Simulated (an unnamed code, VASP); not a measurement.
## HfNbF3 in VASP and in the unnamed code

```
Hf Nb F
1.0
     2.33990    1.35094    3.56968
    -2.33990    1.35094    3.56968
     0.00000   -2.70188    3.56968
Hf Nb F
1 1 3
Cartesian
  0.0000 0.0000 5.3545
  0.0000 0.0000 0.0000
  0.0000 1.3509 3.5697
  -1.1699 -0.6755 3.5697
  1.1699 -0.6755 3.5697
```

Alike in both runs: functional PBE; k mesh 12 × 12 × 12; occupations gaussian, width 0.1 eV; no spin polarisation.

The unnamed code relaxed the structure, and its values are those at the end. VASP's run is a single point on that final structure, the one shown.

|  | VASP | unnamed code |
| --- | --- | --- |
| version | VASP 6.6.1 | unnamed code |
| potentials or method | VASP PAW PBE potentials, release 64 (Hf_pv, Nb_sv, F) | scalar-relativistic, plane waves, PAW |
| plane-wave cutoff (eV) | 520 | 420 |
| valence electrons in the cell | 44 | 60 |

```csv
,VASP,unnamed code,unnamed code less VASP
gap on the k mesh at the Fermi level (eV),none,none,-
pressure (GPa),-1.5,0.0,+1.46
```

A gap of «none» marks a metal or a gap that the smearing closes. The functional is the same, so the differences come from potentials, cutoffs and numerics. VASP's potentials hold 44 valence electrons a cell and the unnamed code's 60, so a difference there can come from the potentials and not from the codes.

Neither program's run includes spin-orbit coupling.

Run times:

|  | VASP | unnamed code |
| --- | --- | --- |
| wall time | not given | 170 s |
| run on | 1 core | 1 thread |
| processor | Intel Xeon Platinum 8488C (Sapphire Rapids) | Intel Xeon at 2.5 GHz (Skylake/Cascade Lake) |
| launch command | `mpirun -np 1 vasp_std > vasp.out` | `dft run input.yaml --threads 1 --pin off --max-ram 2560MiB --backend cpu --events-out ev --progress --plain --runs-dir out` |

Each run was timed once on a host shared with other jobs, which can slow it. The unnamed code's time covers its whole relaxation, of 3 steps. The unnamed code was a development build.
